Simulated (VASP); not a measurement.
# CO2 (Pbca) in VASP: a series of runs

The runs below take CO2 through single point, with PBE.

Everything below comes from runs of VASP 6.6.1. Logs are shortened: lines on timing, memory, paths and dates and some standing lists are left out, and cuts for length are marked.

## (1) The cell of the first run

It takes space group Pbca (No. 61, orthorhombic). The conventional cell has a = 6.024 Å, b = 6.024 Å, c = 6.322 Å, α = 90.00°, β = 90.00°, γ = 90.00°. C (site symmetry -1) has 2 O at 1.18 Å within 1.6 Å. Within 1.6 Å of O (site symmetry 1) lie 1 C at 1.18 Å.

## (2) Single point, PBE (19.12 Å³/atom)

INCAR

```
PREC     = Accurate       # precision mode
ENCUT    = 520            # plane-wave cutoff, eV
EDIFF    = 1E-7           # SCF threshold, eV
ISMEAR   = 0              # smearing method
SIGMA    = 0.05           # smearing width, eV
LREAL    = F              # projectors in reciprocal space
LASPH    = T              # aspherical terms in the spheres
NELM     = 60             # most SCF steps
ALGO     = Normal         # electronic algorithm
ISIF     = 2              # what is computed and relaxed
LWAVE    = F              # write WAVECAR
LCHARG   = F              # write CHGCAR
GGA      = PE             # functional
NBANDS   = 44             # bands
```

KPOINTS

```
Automatic mesh
0
Gamma
  4 4 4
```

POSCAR

```
CO2
1.0
    6.0240232880      0.0000000000      0.0000000000
    0.0000000000      6.0240232880      0.0000000000
    0.0000000000      0.0000000000      6.3216100384
C O
4 8
Direct
    0.0000000000      0.0000000000      0.0000000000
    0.5000000000      0.0000000000      0.5000000000
    0.5000000000      0.5000000000      0.0000000000
    0.0000000000      0.5000000000      0.5000000000
    0.1114834447      0.1114834447      0.1114834447
    0.3885165553      0.8885165553      0.6114834447
    0.6114834447      0.3885165553      0.8885165553
    0.8885165553      0.6114834447      0.3885165553
    0.8885165553      0.8885165553      0.8885165553
    0.6114834447      0.1114834447      0.3885165553
    0.3885165553      0.6114834447      0.1114834447
    0.1114834447      0.3885165553      0.6114834447
```

Potentials or basis: VASP PAW PBE potentials, release 64 (C, O).

Launch:

```
$ cat potpaw_PBE.64/C/POTCAR potpaw_PBE.64/O/POTCAR > POTCAR
$ mpirun -np 1 vasp_std > vasp.out
```

OUTCAR:

```text
PREC = Accurate
   ENCUT = 520
   EDIFF = 1E-7
   ISMEAR = 0
   LREAL = F
   LASPH = T
   NELM = 60
   ISIF = 2
   GGA = PE

 ion  position               nearest neighbor table
   1  0.000  0.000  0.000-   5 1.18   9 1.18
   2  0.500  0.000  0.500-   6 1.18  10 1.18
   3  0.500  0.500  0.000-   7 1.18  11 1.18
   4  0.000  0.500  0.500-   8 1.18  12 1.18
   5  0.111  0.111  0.111-   1 1.18
   6  0.389  0.889  0.611-   2 1.18
   7  0.611  0.389  0.889-   3 1.18
   8  0.889  0.611  0.389-   4 1.18
   9  0.889  0.889  0.889-   1 1.18
  10  0.611  0.111  0.389-   2 1.18
  11  0.389  0.611  0.111-   3 1.18
  12  0.111  0.389  0.611-   4 1.18

  LATTYP: Found a simple tetragonal cell.
 ALAT       =     6.0240232880
 C/A-ratio  =     1.0494000000

  Lattice vectors:

 A1 = (   6.0240232880,   0.0000000000,   0.0000000000)
 A2 = (   0.0000000000,   6.0240232880,   0.0000000000)
 A3 = (   0.0000000000,   0.0000000000,   6.3216100384)

Analysis of symmetry for initial positions (statically):
=====================================================================
 Subroutine PRICEL returns:
 Original cell was already a primitive cell.

 Routine SETGRP: Setting up the symmetry group for a
 simple tetragonal supercell.

 Subroutine GETGRP returns: Found  8 space group operations
 (whereof  2 operations were pure point group operations)
 out of a pool of 16 trial point group operations.

The static configuration has the point symmetry S_2 .
 The point group associated with its full space group is D_2h.

Analysis of symmetry for dynamics (positions and initial velocities):
=====================================================================
 Subroutine PRICEL returns:
 Original cell was already a primitive cell.

 Routine SETGRP: Setting up the symmetry group for a
 simple tetragonal supercell.

 Subroutine GETGRP returns: Found  8 space group operations
 (whereof  2 operations were pure point group operations)
 out of a pool of 16 trial point group operations.

The dynamic configuration has the point symmetry S_2 .
 The point group associated with its full space group is D_2h.

 Subroutine INISYM returns: Found  8 space group operations
 (whereof  2 operations are pure point group operations),
 and found     1 'primitive' translations

----------------------------------------------------------------------------------------

                                     Primitive cell

  volume of cell :     229.4040

  direct lattice vectors                    reciprocal lattice vectors
     6.024023288  0.000000000  0.000000000     0.166002014  0.000000000  0.000000000
     0.000000000  6.024023288  0.000000000     0.000000000  0.166002014  0.000000000
     0.000000000  0.000000000  6.321610038     0.000000000  0.000000000  0.158187549

  length of vectors
     6.024023288  6.024023288  6.321610038     0.166002014  0.166002014  0.158187549

  position of ions in fractional coordinates (direct lattice)
     0.000000000  0.000000000  0.000000000
     0.500000000  0.000000000  0.500000000
     0.500000000  0.500000000  0.000000000
     0.000000000  0.500000000  0.500000000
     0.111483445  0.111483445  0.111483445
     0.388516555  0.888516555  0.611483445
     0.611483445  0.388516555  0.888516555
     0.888516555  0.611483445  0.388516555
     0.888516555  0.888516555  0.888516555
     0.611483445  0.111483445  0.388516555
     0.388516555  0.611483445  0.111483445
     0.111483445  0.388516555  0.611483445

  ion indices of the primitive-cell ions
   primitive index   ion index
                 1           1
                 2           2
                 3           3
                 4           4
                 5           5
                 6           6
                 7           7
                 8           8
                 9           9
                10          10
                11          11
                12          12

----------------------------------------------------------------------------------------

 KPOINTS: Automatic mesh

Automatic generation of k-mesh.
 Grid dimensions read from file:
 generate k-points for:    4    4    4

 Generating k-lattice:

  Cartesian coordinates                     Fractional coordinates (reciprocal lattice)
     0.041500504  0.000000000  0.000000000     0.250000000  0.000000000  0.000000000
     0.000000000  0.041500504  0.000000000     0.000000000  0.250000000  0.000000000
     0.000000000  0.000000000  0.039546887     0.000000000  0.000000000  0.250000000

  Length of vectors
     0.041500504  0.041500504  0.039546887

  Shift w.r.t. Gamma in fractional coordinates (k-lattice)
     0.000000000  0.000000000  0.000000000

 Subroutine IBZKPT returns following result:
 ===========================================

 Found     27 irreducible k-points:

 Following reciprocal coordinates:
            Coordinates               Weight
  0.000000  0.000000  0.000000      1.000000
  0.250000  0.000000  0.000000      2.000000
  0.000000  0.250000  0.000000      2.000000
  0.500000  0.000000  0.000000      1.000000
  0.000000  0.500000  0.000000      1.000000
  0.250000  0.250000  0.000000      4.000000
[... 16 lines left out ...]
  0.000000  0.500000  0.500000      1.000000
  0.250000  0.250000  0.500000      4.000000
 [... further k-points ...]
   k-points           NKPTS =     27   k-points in BZ     NKDIM =     27   number of bands    NBANDS=     44
   number of dos      NEDOS =    301   number of ions     NIONS =     12
   total plane-waves  NPLWV = 110592
   dimension x,y,z NGX =    48 NGY =   48 NGZ =   48
   dimension x,y,z NGXF=    96 NGYF=   96 NGZF=   96
   ions per type =               4   8
   NGX,Y,Z   is equivalent  to a cutoff of  13.25, 13.25, 12.62 a.u.
   NGXF,Y,Z  is equivalent  to a cutoff of  26.49, 26.49, 25.25 a.u.
 SYSTEM =  unknown system
   PREC   = accura    normal or accurate (medium, high low for compatibility)
   ISTART =      0    job   : 0-new  1-cont  2-samecut
   ICHARG =      2    charge: 1-file 2-atom 10-const
   ISPIN  =      1    spin polarized calculation?
   LNONCOLLINEAR =      F non collinear calculations
   LSORBIT =      F    spin-orbit coupling
   LASPH  =      T    aspherical Exc in radial PAW
   ENCUT  =  520.0 eV  38.22 Ry    6.18 a.u.  11.20 11.20 11.75*2*pi/ulx,y,z
   NELM   =     60;   NELMIN=  2; NELMDL= -5     # of ELM steps
   EDIFF  = 0.1E-06   stopping-criterion for ELM
   LREAL  =      F    real-space projection
   EDIFFG = 0.1E-05   stopping-criterion for IOM
   NSW    =      0    number of steps for IOM
   IBRION =     -1    ionic relax: 0-MD 1-quasi-New 2-CG
   NFREE  =      0    steps in history (QN), initial steepest desc. (CG)
   ISIF   =      2    stress and relaxation
   ISYM   =      2    0-nonsym 1-usesym 2-fastsym
   POTIM  = 0.5000    time-step for ionic-motion
   TEBEG  =    0.0;   TEEND  =   0.0 temperature during run
   PSTRESS=    0.0 pullay stress
   NELECT =      64.0000    total number of electrons
   NUPDOWN=      -1.0000    fix difference up-down
   EMIN   =  10.00;   EMAX   =-10.00  energy-range for DOS
   EFERMI =   0.00;   METHOD = LEGACY
   ISMEAR =     0;   SIGMA  =   0.05  broadening in eV -4-tet -1-fermi 0-gaus
   EFERMI_NEDOS =   21; number of points for ismear=-14 and -15
   IALGO  =     38    algorithm
   IMIX   =      4    mixing-type and parameters
     AMIX     =   0.40;   BMIX     =  1.00
     AMIX_MAG =   1.60;   BMIX_MAG =  1.00
  volume/ion in A,a.u.               =      19.12       129.01
  Fermi-wavevector in a.u.,A,eV,Ry     =   1.069714  2.021467 15.568995  1.144289
  Thomas-Fermi vector in A             =   2.205402
   LORBIT       =      0    0 simple, 1 ext, 2 COOP (PROOUT), +10 PAW based schemes
   GGA     = PE    functional components
   LHFCALC =     F    Hartree Fock is set to
   AEXX    =    0.0000 exact exchange contribution
   IVDW    =     0    specifies the selected vdW correction
   LEPSILON=     F    determine dielectric tensor
   LRPA    =     F    only Hartree local field effects (RPA)
 non-spin polarized calculation
 Gauss-broadening in eV      SIGMA  =   0.05
  energy-cutoff  :      520.00
  volume of cell :      229.40
 maximum number of plane-waves:      6240
 NGX is ok and might be reduce to    48

 number of electron      64.0000003 magnetization

 Free energy of the ion-electron system (eV)
  ---------------------------------------------------
  ext. energy  EPLUGINS =         0.00000000
  ---------------------------------------------------
  free energy    TOTEN  =       -92.25939586 eV

  energy without entropy =      -92.25939586  energy(sigma->0) =      -92.25939586

 E-fermi :  -4.6353     XC(G=0):  -6.7700

 val. band max:       -4.9141444884   @ k =   0.0000   0.0000   0.0000
 cond. band min:       1.5710521084   @ k =   0.0000   0.0000   0.0000
 fundamental gap:      6.4851965968
 Fermi energy:        -4.6353300009

 k-point     1 :       0.0000    0.0000    0.0000
  band No.  band energies     occupation
      1     -25.1496      2.00000
      2     -25.0762      2.00000
      3     -25.0672      2.00000
      4     -25.0660      2.00000
      5     -24.1000      2.00000
      6     -24.0928      2.00000
[... 36 lines left out ...]
     43       5.1914      0.00000
     44       5.1962      0.00000

 k-point     2 :       0.2500    0.0000    0.0000
  band No.  band energies     occupation
      1     -25.1376      2.00000
      2     -25.0786      2.00000
      3     -25.0749      2.00000
      4     -25.0684      2.00000
      5     -24.0966      2.00000
      6     -24.0927      2.00000
[... 1026 lines left out ...]
 k-point    24 :       0.2500    0.2500    0.5000
  band No.  band energies     occupation
      1     -25.1016      2.00000
      2     -25.1016      2.00000
      3     -25.0780      2.00000
      4     -25.0780      2.00000
      5     -24.0932      2.00000
      6     -24.0932      2.00000
[... 36 lines left out ...]
     43       4.7892      0.00000
     44       4.7892      0.00000

 [... further k-points ...]

------------------------ aborting loop because EDIFF is reached ----------------------------------------

  FORCE on cell =-STRESS in cart. coord.  units (eV):
  Direction    XX          YY          ZZ          XY          YZ          ZX
  --------------------------------------------------------------------------------------
  -------------------------------------------------------------------------------------
  Total       -2.3577609     -2.3434769     -2.7637631      0.0000000      0.0000000      0.0000000
  in kB      -16.4668056    -16.3670447    -19.3023599      0.0000000      0.0000000      0.0000000
  external PRESSURE =     -17.3787367 kB  Pullay stress =       0.0000000 kB

 VOLUME and BASIS-vectors are now :
 -----------------------------------------------------------------------------
  energy-cutoff  :      520.00
  volume of cell :      229.40
      direct lattice vectors                 reciprocal lattice vectors
     6.024023288  0.000000000  0.000000000     0.166002014  0.000000000  0.000000000
     0.000000000  6.024023288  0.000000000     0.000000000  0.166002014  0.000000000
     0.000000000  0.000000000  6.321610038     0.000000000  0.000000000  0.158187549

 POSITION                                       TOTAL-FORCE (eV/Angst)
 -----------------------------------------------------------------------------------
      0.00000      0.00000      0.00000        -0.000000      0.000000     -0.000000
      3.01201      0.00000      3.16081        -0.000000      0.000000     -0.000000
      3.01201      3.01201      0.00000        -0.000000      0.000000     -0.000000
      0.00000      3.01201      3.16081        -0.000000      0.000000     -0.000000
      0.67158      0.67158      0.70475        -0.383699     -0.377992     -0.407510
      2.34043      5.35244      3.86556         0.383699      0.377992     -0.407510
      3.68359      2.34043      5.61686        -0.383699      0.377992      0.407510
      5.35244      3.68359      2.45605         0.383699     -0.377992      0.407510
      5.35244      5.35244      5.61686         0.383699      0.377992      0.407510
      3.68359      0.67158      2.45605        -0.383699     -0.377992      0.407510
      2.34043      3.68359      0.70475         0.383699     -0.377992     -0.407510
      0.67158      2.34043      3.86556        -0.383699      0.377992     -0.407510
 -----------------------------------------------------------------------------------
    total drift:                                0.000000      0.000000      0.000000

  FREE ENERGIE OF THE ION-ELECTRON SYSTEM (eV)
  ---------------------------------------------------
  free  energy   TOTEN  =       -92.2593958629 eV

  energy  without entropy=      -92.2593958629  energy(sigma->0) =      -92.25939586
```

Wall time 1.9 min (1 thread of Intel Xeon 6975P-C (Granite Rapids), shared host); peak memory 0.42 GiB.

Results:

```
Free energy            : -92.2594 eV
Pressure               : -1.7 GPa
Largest force          : 0.675 eV/Å
Band gap on the k mesh : 6.49 eV
```

Forces on the atoms (eV/Å):
```
C    0.000  0.000  0.000
C    0.000  0.000  0.000
C    0.000  0.000  0.000
C    0.000  0.000  0.000
O   -0.384 -0.378 -0.408
O    0.384  0.378 -0.408
O   -0.384  0.378  0.408
O    0.384 -0.378  0.408
O    0.384  0.378  0.408
O   -0.384 -0.378  0.408
O    0.384 -0.378 -0.408
O   -0.384  0.378 -0.408
```

Levels at points of the mesh, in eV from the valence-band top:
| k point | band 30 | band 31 | band 32 | band 33 | band 34 | band 35 |
| --- | --- | --- | --- | --- | --- | --- |
| (0.00, 0.00, 0.00) | -0.12 | -0.06 | 0.00 | 6.49 | 7.93 | 7.98 |
| (0.50, 0.00, 0.00) | -0.18 | -0.08 | -0.08 | 7.78 | 7.78 | 7.95 |
| (0.00, 0.50, 0.00) | -0.18 | -0.07 | -0.07 | 7.78 | 7.78 | 7.90 |
| (0.50, 0.50, 0.00) | -0.17 | -0.17 | -0.17 | 7.90 | 7.90 | 7.90 |
| (0.00, 0.00, 0.50) | -0.19 | -0.06 | -0.06 | 7.67 | 7.67 | 7.92 |
| (0.50, 0.00, 0.50) | -0.17 | -0.17 | -0.17 | 7.91 | 7.91 | 7.91 |
| (0.00, 0.50, 0.50) | -0.18 | -0.18 | -0.18 | 7.90 | 7.90 | 7.90 |
| (0.50, 0.50, 0.50) | -0.17 | -0.17 | -0.17 | 7.94 | 7.94 | 7.94 |

Caveat: this functional lacks dispersion, which holds the molecules together, so the pressure and a relaxed volume are unreliable.

(Part 1 of 3 ends here.)
